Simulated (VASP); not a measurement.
Wanted: the native input for a VASP 6.6.1 run.

- Task: single point
- Functional: PBE
- Potentials or basis: VASP PAW PBE potentials, release 64 (Cs_sv, Br)
- Cutoff: 520 eV
- k mesh: 6 × 6 × 6
- Occupations: gaussian, width 0.05 eV
- Spin: no spin polarisation
- Dipole correction: no
- Further INCAR settings: ALGO = Normal; EDIFF = 1e-07; NBANDS = 15

The structure of CsBr lies in POSCAR:

```
CsBr
1.0
    4.2860000000      0.0000000000      0.0000000000
    0.0000000000      4.2860000000      0.0000000000
    0.0000000000      0.0000000000      4.1574200000
Cs Br
1 1
Direct
    0.0000000000      0.0000000000      0.0000000000
    0.5000000000      0.5000000000      0.5000000000
```

This cell differs from its parent crystal: strain +0.000 along x and y, -0.030 along z.

The input as run:

INCAR

```
SYSTEM = CsBr
PREC = Accurate ; ENCUT = 520
EDIFF = 1E-7 ; ISMEAR = 0
SIGMA = 0.05 ; LREAL = .FALSE.
LASPH = .TRUE. ; NELM = 60
ALGO = Normal ; ISIF = 2
LWAVE = .FALSE. ; LCHARG = .FALSE.
GGA = PE ; NBANDS = 15
```

KPOINTS

```
regular mesh
0
G
  6 6 6
  0 0 0
```

Potentials or basis: VASP PAW PBE potentials, release 64 (Cs_sv, Br).

Run with:

```console
$ cat potpaw_PBE.64/Cs_sv/POTCAR potpaw_PBE.64/Br/POTCAR > POTCAR
$ mpirun -np 1 vasp_std > vasp.out
```

Results of the run:

```
Pressure               : 1.7 GPa
Band gap on the k mesh : 4.53 eV, direct
```

Caveat: the cell differs from its parent crystal (strain +0.000 along x and y, -0.030 along z); spin-orbit coupling is left out, which moves the levels of the heavy elements.

Wall time 29 s on 1 thread of Intel Xeon 6975P-C, with other jobs on the host, peak memory 0.2 GiB.
